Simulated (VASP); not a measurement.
# W2Se3S (an interface model) in VASP: single point with PBEsol

Aim: the single point of W2Se3S (an interface model) with PBEsol.

Program: VASP 6.6.1. These are calculated values, not measurements. Logs are shortened: lines on timing, memory, paths and dates and some standing lists are left out, and cuts for length are marked.

**1. The cell of the first run**

The cell holds layers of an interface, 6 atoms: a = 3.266 Å, b = 3.266 Å, c = 24.760 Å, α = 90.00°, β = 90.00°, γ = 120.00°.

**2. Single point, PBEsol**

INCAR

```
  PREC = Accurate
  ENCUT = 400
  EDIFF = 1E-6
  ISMEAR = 0
  SIGMA = 0.04
  LREAL = F
  LASPH = T
  NELM = 120
  ALGO = Normal
  ISIF = 2
  LWAVE = F
  LCHARG = F
  LDIPOL = T
  IDIPOL = 3
  DIPOL = 0.5 0.5 0.501
  GGA = PS
  NBANDS = 35
  GGA_COMPAT = F
  NELMDL = -8
```

KPOINTS

```
regular mesh
0
Gamma
  12 12 1
```

POSCAR

```
W2Se3S
1.0
    3.2658176668      0.0000000000      0.0000000000
   -1.6329088334      2.8282810636      0.0000000000
    0.0000000000      0.0000000000     24.7600000000
Se W S
3 2 1
Direct
    0.6666666667      0.3333333333      0.3021156429
    0.6666666667      0.3333333333      0.4375364362
    0.0000000000      0.0000000000      0.6983040675
    0.3333333333      0.6666666667      0.3698342217
    0.3333333333      0.6666666667      0.6302038747
    0.0000000000      0.0000000000      0.5688716698
```

Potentials or basis: VASP PAW PBE potentials, release 64 (Se, W_sv, S).

Launch:

```bash
$ cat potpaw_PBE.64/Se/POTCAR potpaw_PBE.64/W_sv/POTCAR potpaw_PBE.64/S/POTCAR > POTCAR
$ mpirun -np 1 vasp_std > vasp.out
```

OUTCAR:

```text
PREC = Accurate
   ENCUT = 400
   EDIFF = 1E-6
   ISMEAR = 0
   LREAL = F
   LASPH = T
   NELM = 120
   ISIF = 2
   GGA = PS
   NELMDL = -8

 ion  position               nearest neighbor table
   1  0.667  0.333  0.302-   4 2.52   4 2.52   4 2.52
   2  0.667  0.333  0.438-   4 2.52   4 2.52   4 2.52
   3  0.000  0.000  0.698-   5 2.53   5 2.53   5 2.53
   4  0.333  0.667  0.370-   2 2.52   2 2.52   2 2.52   1 2.52   1 2.52   1 2.52
   5  0.333  0.667  0.630-   6 2.42   6 2.42   6 2.42   3 2.53   3 2.53   3 2.53
   6  0.000  0.000  0.569-   5 2.42   5 2.42   5 2.42

  LATTYP: Found a hexagonal cell.
 ALAT       =     3.2658176668
 C/A-ratio  =     7.5815622690

  Lattice vectors:

 A1 = (   3.2658176668,   0.0000000000,   0.0000000000)
 A2 = (  -1.6329088334,   2.8282810636,   0.0000000000)
 A3 = (   0.0000000000,   0.0000000000,  24.7600000000)

Analysis of symmetry for initial positions (statically):
=====================================================================
 Subroutine PRICEL returns:
 Original cell was already a primitive cell.

 Routine SETGRP: Setting up the symmetry group for a
 hexagonal supercell.

 Subroutine GETGRP returns: Found  6 space group operations
 (whereof  6 operations were pure point group operations)
 out of a pool of 24 trial point group operations.

The static configuration has the point symmetry C_3v.

Analysis of symmetry for dynamics (positions and initial velocities):
=====================================================================
 Subroutine PRICEL returns:
 Original cell was already a primitive cell.

 Routine SETGRP: Setting up the symmetry group for a
 hexagonal supercell.

 Subroutine GETGRP returns: Found  6 space group operations
 (whereof  6 operations were pure point group operations)
 out of a pool of 24 trial point group operations.

The dynamic configuration has the point symmetry C_3v.

 Subroutine INISYM returns: Found  6 space group operations
 (whereof  6 operations are pure point group operations),
 and found     1 'primitive' translations

----------------------------------------------------------------------------------------

                                     Primitive cell

  volume of cell :     228.6995

  direct lattice vectors                    reciprocal lattice vectors
     3.265817667  0.000000000  0.000000000     0.306202030  0.176785825  0.000000000
    -1.632908833  2.828281064  0.000000000     0.000000000  0.353571649  0.000000000
     0.000000000  0.000000000 24.760000000     0.000000000  0.000000000  0.040387722

  length of vectors
     3.265817667  3.265817667 24.760000000     0.353571649  0.353571649  0.040387722

  position of ions in fractional coordinates (direct lattice)
     0.666666667  0.333333333  0.302115643
     0.666666667  0.333333333  0.437536436
     0.000000000  0.000000000  0.698304067
     0.333333333  0.666666667  0.369834222
     0.333333333  0.666666667  0.630203875
     0.000000000  0.000000000  0.568871670

  ion indices of the primitive-cell ions
   primitive index   ion index
                 1           1
                 2           2
                 3           3
                 4           4
                 5           5
                 6           6

----------------------------------------------------------------------------------------

 KPOINTS: regular mesh

Automatic generation of k-mesh.
 Grid dimensions read from file:
 generate k-points for:   12   12    1

 Generating k-lattice:

  Cartesian coordinates                     Fractional coordinates (reciprocal lattice)
     0.025516836  0.014732152  0.000000000     0.083333333  0.000000000  0.000000000
     0.000000000  0.029464304  0.000000000     0.000000000  0.083333333  0.000000000
     0.000000000  0.000000000  0.040387722     0.000000000  0.000000000  1.000000000

  Length of vectors
     0.029464304  0.029464304  0.040387722

  Shift w.r.t. Gamma in fractional coordinates (k-lattice)
     0.000000000  0.000000000  0.000000000

 Subroutine IBZKPT returns following result:
 ===========================================

 Found     19 irreducible k-points:

 Following reciprocal coordinates:
            Coordinates               Weight
  0.000000  0.000000  0.000000      1.000000
  0.083333  0.000000  0.000000      6.000000
  0.166667  0.000000  0.000000      6.000000
  0.250000 -0.000000  0.000000      6.000000
  0.333333  0.000000  0.000000      6.000000
  0.416667  0.000000  0.000000      6.000000
[... 11 lines left out ...]
  0.333333  0.250000  0.000000     12.000000
  0.333333  0.333333  0.000000      2.000000
   k-points           NKPTS =     19   k-points in BZ     NKDIM =     19   number of bands    NBANDS=     35
   number of dos      NEDOS =    301   number of ions     NIONS =      6
   total plane-waves  NPLWV =  93312
   dimension x,y,z NGX =    24 NGY =   24 NGZ =  162
   dimension x,y,z NGXF=    48 NGYF=   48 NGZF=  324
   ions per type =               3   2   1
   NGX,Y,Z   is equivalent  to a cutoff of  12.22, 12.22, 10.88 a.u.
   NGXF,Y,Z  is equivalent  to a cutoff of  24.43, 24.43, 21.75 a.u.
 SYSTEM =  unknown system
   PREC   = accura    normal or accurate (medium, high low for compatibility)
   ISTART =      0    job   : 0-new  1-cont  2-samecut
   ICHARG =      2    charge: 1-file 2-atom 10-const
   ISPIN  =      1    spin polarized calculation?
   LNONCOLLINEAR =      F non collinear calculations
   LSORBIT =      F    spin-orbit coupling
   LASPH  =      T    aspherical Exc in radial PAW
   ENCUT  =  400.0 eV  29.40 Ry    5.42 a.u.   5.33  5.33 40.38*2*pi/ulx,y,z
   NELM   =    120;   NELMIN=  2; NELMDL= -8     # of ELM steps
   EDIFF  = 0.1E-05   stopping-criterion for ELM
   LREAL  =      F    real-space projection
   EDIFFG = 0.1E-04   stopping-criterion for IOM
   NSW    =      0    number of steps for IOM
   IBRION =     -1    ionic relax: 0-MD 1-quasi-New 2-CG
   NFREE  =      0    steps in history (QN), initial steepest desc. (CG)
   ISIF   =      2    stress and relaxation
   ISYM   =      2    0-nonsym 1-usesym 2-fastsym
   POTIM  = 0.5000    time-step for ionic-motion
   TEBEG  =    0.0;   TEEND  =   0.0 temperature during run
   PSTRESS=    0.0 pullay stress
   NELECT =      52.0000    total number of electrons
   NUPDOWN=      -1.0000    fix difference up-down
   EMIN   =  10.00;   EMAX   =-10.00  energy-range for DOS
   EFERMI =   0.00;   METHOD = LEGACY
   ISMEAR =     0;   SIGMA  =   0.04  broadening in eV -4-tet -1-fermi 0-gaus
   EFERMI_NEDOS =   21; number of points for ismear=-14 and -15
   IALGO  =     38    algorithm
   IMIX   =      4    mixing-type and parameters
     AMIX     =   0.40;   BMIX     =  1.00
     AMIX_MAG =   1.60;   BMIX_MAG =  1.00
  volume/ion in A,a.u.               =      38.12       257.22
  Fermi-wavevector in a.u.,A,eV,Ry     =   0.999204  1.888222 13.584178  0.998409
  Thomas-Fermi vector in A             =   2.131479
   LORBIT       =      0    0 simple, 1 ext, 2 COOP (PROOUT), +10 PAW based schemes
   GGA     = PS    functional components
   LHFCALC =     F    Hartree Fock is set to
   AEXX    =    0.0000 exact exchange contribution
   IVDW    =     0    specifies the selected vdW correction
   LEPSILON=     F    determine dielectric tensor
   LRPA    =     F    only Hartree local field effects (RPA)
 non-spin polarized calculation
 Gauss-broadening in eV      SIGMA  =   0.04
  energy-cutoff  :      400.00
  volume of cell :      228.70
 maximum number of plane-waves:      4221
 NGX is ok and might be reduce to    24
   NGX = 11   NGY = 11   NGZ = 81

 number of electron      51.9999999 magnetization

 dipolmoment           0.000000      0.000000     -0.029682 electrons x Angstroem

 Free energy of the ion-electron system (eV)
  ---------------------------------------------------
  ext. energy  EPLUGINS =         0.00000000
  ---------------------------------------------------
  free energy    TOTEN  =       -47.43527954 eV

  energy without entropy =      -47.43527954  energy(sigma->0) =      -47.43527954

 E-fermi :   1.1801     XC(G=0):  -6.0664

 val. band max:        0.9097405335   @ k =   0.3333   0.3333   0.0000
 cond. band min:       1.8630650593   @ k =   0.3333   0.3333   0.0000
 fundamental gap:      0.9533245259
 Fermi energy:         1.1800875844

 k-point     1 :       0.0000    0.0000    0.0000
  band No.  band energies     occupation
      1     -73.6894      2.00000
      2     -73.0356      2.00000
      3     -37.9199      2.00000
      4     -37.8030      2.00000
      5     -37.8030      2.00000
      6     -37.3039      2.00000
[... 27 lines left out ...]
     34       4.1622      0.00000
     35       4.8188      0.00000

 k-point     2 :       0.0833    0.0000    0.0000
  band No.  band energies     occupation
      1     -73.6886      2.00000
      2     -73.0348      2.00000
      3     -37.9167      2.00000
      4     -37.8204      2.00000
      5     -37.8070      2.00000
      6     -37.3005      2.00000
[... 27 lines left out ...]
     34       4.1650      0.00000
     35       5.1165      0.00000

 k-point     3 :       0.1667    0.0000    0.0000
  band No.  band energies     occupation
      1     -73.6865      2.00000
      2     -73.0327      2.00000
      3     -37.9080      2.00000
      4     -37.8678      2.00000
      5     -37.8181      2.00000
      6     -37.2915      2.00000
[... 27 lines left out ...]
     34       4.5799      0.00000
     35       5.5812      0.00000
[... 533 lines left out ...]
 k-point    18 :       0.3333    0.2500    0.0000
  band No.  band energies     occupation
      1     -73.6767      2.00000
      2     -73.0229      2.00000
      3     -38.0141      2.00000
      4     -37.9370      2.00000
      5     -37.8675      2.00000
      6     -37.3565      2.00000
[... 27 lines left out ...]
     34       5.6838      0.00000
     35       6.1653      0.00000

 k-point    19 :       0.3333    0.3333    0.0000
  band No.  band energies     occupation
      1     -73.6763      2.00000
      2     -73.0225      2.00000
      3     -37.9946      2.00000
      4     -37.9671      2.00000
      5     -37.8659      2.00000
      6     -37.3367      2.00000
[... 27 lines left out ...]
     34       5.9853      0.00000
     35       6.1037      0.00000

------------------------ aborting loop because EDIFF is reached ----------------------------------------

 vacuum level on the upper side and lower side of the slab       (xc-potential included)        -0.422         0.156

  FORCE on cell =-STRESS in cart. coord.  units (eV):
  Direction    XX          YY          ZZ          XY          YZ          ZX
  --------------------------------------------------------------------------------------
  -------------------------------------------------------------------------------------
  Total       -1.3357532     -1.3357532      0.0483835      0.0000000      0.0000000      0.0000000
  in kB       -9.3577547     -9.3577547      0.3389554      0.0000000      0.0000000      0.0000000
  external PRESSURE =      -6.1255180 kB  Pullay stress =       0.0000000 kB

 VOLUME and BASIS-vectors are now :
 -----------------------------------------------------------------------------
  energy-cutoff  :      400.00
  volume of cell :      228.70
      direct lattice vectors                 reciprocal lattice vectors
     3.265817667  0.000000000  0.000000000     0.306202030  0.176785825  0.000000000
    -1.632908833  2.828281064  0.000000000     0.000000000  0.353571649  0.000000000
     0.000000000  0.000000000 24.760000000     0.000000000  0.000000000  0.040387722

 POSITION                                       TOTAL-FORCE (eV/Angst)
 -----------------------------------------------------------------------------------
      1.63291      0.94276      7.48038        -0.000000      0.000000     -0.026130
      1.63291      0.94276     10.83340        -0.000000      0.000000      0.011828
      0.00000      0.00000     17.29001        -0.000000     -0.000000      0.022280
     -0.00000      1.88552      9.15710        -0.000000      0.000000     -0.010252
     -0.00000      1.88552     15.60385         0.000000     -0.000000     -0.102144
      0.00000      0.00000     14.08526        -0.000000      0.000000      0.104419
 -----------------------------------------------------------------------------------
    total drift:                                0.000000     -0.000000     -0.000542

  FREE ENERGIE OF THE ION-ELECTRON SYSTEM (eV)
  ---------------------------------------------------
  free  energy   TOTEN  =       -47.4352795389 eV

  energy  without entropy=      -47.4352795389  energy(sigma->0) =      -47.43527954

 vacuum level on the upper side and lower side of the slab         5.385         5.983
```

It took 3.7 min on 1 thread of Intel Xeon (Emerald Rapids), shared host; peak memory 0.34 GiB.

Results:

* Free energy: -47.4353 eV
* Largest force: 0.104 eV/Å
* Band gap on the k mesh: 0.95 eV

Forces on the atoms (eV/Å):
```
Se   0.000  0.000 -0.026
Se   0.000  0.000  0.012
Se   0.000  0.000  0.022
W    0.000  0.000 -0.010
W    0.000  0.000 -0.102
S    0.000  0.000  0.104
```

Caveat: the PAW data sets were made with another functional, which shifts forces and pressure a little; spin-orbit coupling is left out, which moves the levels of the heavy elements.
